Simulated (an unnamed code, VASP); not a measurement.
Si14Ni16As in VASP and in the unnamed code

```
Si As Ni
1.0
    -5.13841    3.39706    5.59850
     5.13841   -3.39706    5.59850
     5.13841    3.39706   -5.59850
Si As Ni
14 1 16
Direct
  0.16752 0.20029 0.78562
  0.16548 0.70742 0.29200
  0.66825 0.20200 0.28517
  0.32721 0.29365 0.21666
  0.82923 0.29002 0.71456
  0.82132 0.78930 0.22108
  0.33071 0.10916 0.53854
  0.33243 0.61814 0.03648
  0.82689 0.11606 0.03117
  0.83288 0.61740 0.53224
  0.16980 0.38588 0.46501
  0.17907 0.88917 0.96037
  0.66234 0.37085 0.96384
  0.67804 0.89090 0.47118
  0.65960 0.70366 0.79149
  0.46632 0.09151 0.87967
  0.46641 0.59716 0.37882
  0.96819 0.09589 0.37550
  0.96786 0.59813 0.88085
  0.03079 0.40156 0.11878
  0.02859 0.89994 0.61621
  0.53040 0.39282 0.61968
  0.53602 0.90060 0.12892
  0.03149 0.40951 0.62982
  0.03864 0.91350 0.12900
  0.52506 0.40737 0.13444
  0.53365 0.91056 0.62486
  0.46536 0.08684 0.37056
  0.47017 0.57386 0.87482
  0.97044 0.08935 0.87374
  0.95610 0.57815 0.35414
```

Alike in both runs: task single point; functional PBE; k mesh 2 × 2 × 2; occupations methfessel-paxton of order 1, width 0.1 eV; no spin polarisation.

|  | VASP | unnamed code |
| --- | --- | --- |
| version | VASP 6.6.1 | unnamed code |
| potentials or method | VASP PAW PBE potentials, release 64 (Si, As, Ni) | plane-wave PAW DFT |
| plane-wave cutoff (eV) | 520 | 420 |
| valence electrons in the cell | 221 | 359 |

VASP gave:

```
rms of the force components (eV/Å) : 0.169
```

What did the unnamed code give for the same quantities?

rms of the force components (eV/Å): 0.171.

VASP's potentials hold 221 valence electrons a cell and the unnamed code's 359, so a difference there can come from the potentials and not from the codes.

The k mesh is coarse, so the values compare programs but aren't converged.

Time and hardware:

|  | VASP | unnamed code |
| --- | --- | --- |
| wall time | not given | 12 s |
| run on | 1 core | 8 threads |
| processor | Intel Xeon 8259CL | Arm Neoverse V1 |
| launch command | `mpirun -np 1 vasp_std > vasp.out` | `dft run input.yaml --threads 8 --pin off --max-ram 19783MiB --backend cpu --events-out ev --progress --plain --runs-dir out` |

Each run was timed once on a shared host, so it is rough. A run may also have computed things that aren't shown. The unnamed code was a development build.
